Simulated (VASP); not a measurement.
Wanted: the native input for a VASP 6.6.1 run.

```yaml
Task: single point
Functional: PBEsol
Potentials_or_basis: VASP PAW PBE potentials, release 64 (Ni, O)
Cutoff: 600 eV
k_mesh: 5 × 5 × 2
Occupations: gaussian, width 0.1 eV
Spin: collinear spin, ferromagnetic start
Starting_moments: "[1.0, 1.0, 0.0, 0.0, 0.0, 0.0] μB"
Dipole_correction: no
Further_INCAR_settings: ALGO = Normal; EDIFF = 1e-06; NBANDS = 35
```

The structure of NiO2 lies in POSCAR:

```
NiO2
1.0
    2.9121517351      0.0000000000      0.0000000000
   -1.4560758676      2.5219973823      0.0000000000
    0.0000000000      0.0000000000     10.5552700000
Ni O
2 4
Direct
    0.0037330000      0.0003080000      0.5038420000
   -0.0259150000     -0.0060940000      0.0047410000
    0.3317570000      0.6532460000      0.5902020000
    0.3278410000      0.6786390000      0.9158640000
    0.6665610000      0.3233310000      0.4111290000
    0.6636720000      0.3359030000      0.0928430000
```

The input as run:

INCAR

```
SYSTEM = NiO2
ALGO = Normal ; EDIFF = 1E-6
ENCUT = 600 ; GGA = PS
GGA_COMPAT = .FALSE. ; ISIF = 2
ISMEAR = 0 ; ISPIN = 2
LASPH = .TRUE. ; LCHARG = .TRUE.
LELF = .TRUE. ; LMAXMIX = 4
LORBIT = 11 ; LREAL = .FALSE.
LVHAR = .TRUE. ; LWAVE = .FALSE.
MAGMOM = 1 1 0 0 0 0 ; NBANDS = 35
NELM = 200 ; PREC = Accurate
SIGMA = 0.1
```

KPOINTS

```
k-points
0
G
  5 5 2
  0 0 0
```

Potentials or basis: VASP PAW PBE potentials, release 64 (Ni, O).

The run is started by

```sh
$ cat potpaw_PBE.64/Ni/POTCAR potpaw_PBE.64/O/POTCAR > POTCAR
$ mpirun -np 1 vasp_std > vasp.out
```

Results of the run:

```yaml
Pressure: -14.4 GPa
Largest_force: 1.507 eV/Å
Band_gap_on_the_k_mesh: 1.15 eV (least direct gap 1.17 eV)
Net_moment: 0.00 μB per cell
Valence_electrons_inside_the_program's_atomic_spheres: Ni 9.29, 9.31; O 4.86, 4.85, 4.83 (each value once)
```

Caveat: the k points lie up to 0.50 Å⁻¹ apart; the moments typed at the start vanished in this run; the PAW data sets were made with another functional, which shifts forces and pressure a little.

It took 5.8 min on 1 thread of Intel Xeon 8259CL, on a shared host, peak memory 0.31 GiB.
